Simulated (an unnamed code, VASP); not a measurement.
# One calculation of InAs, two programs

```
In As
1.0
     0.00000    3.01800    3.01800
     3.01800    0.00000    3.01800
     3.01800    3.01800    0.00000
In As
1 1
Direct
  0.00000 0.00000 0.00000
  0.24834 0.25166 0.24834
```

Alike in both runs: task single point; functional r2SCAN; k mesh 6 × 6 × 6; no spin polarisation.

|  | VASP | unnamed code |
| --- | --- | --- |
| version | VASP 6.6.1 | unnamed code |
| potentials or method | VASP PAW PBE potentials, release 64 (In_d, As) | plane waves, PAW |
| plane-wave cutoff (eV) | 520 | 500 |
| occupations | gaussian, width 0.01 eV | fixed |
| valence electrons in the cell | 18 | 28 |

```csv
,VASP,unnamed code,unnamed code less VASP
rms of the force components (eV/Å),0.047,0.047,-0.0001
```

VASP's potentials were made for PBE, not for r2SCAN. Atom by atom the forces differ by 0.000 eV/Å (rms over components). VASP's potentials hold 18 valence electrons a cell and the unnamed code's 28, so a difference there can come from the potentials and not from the codes.
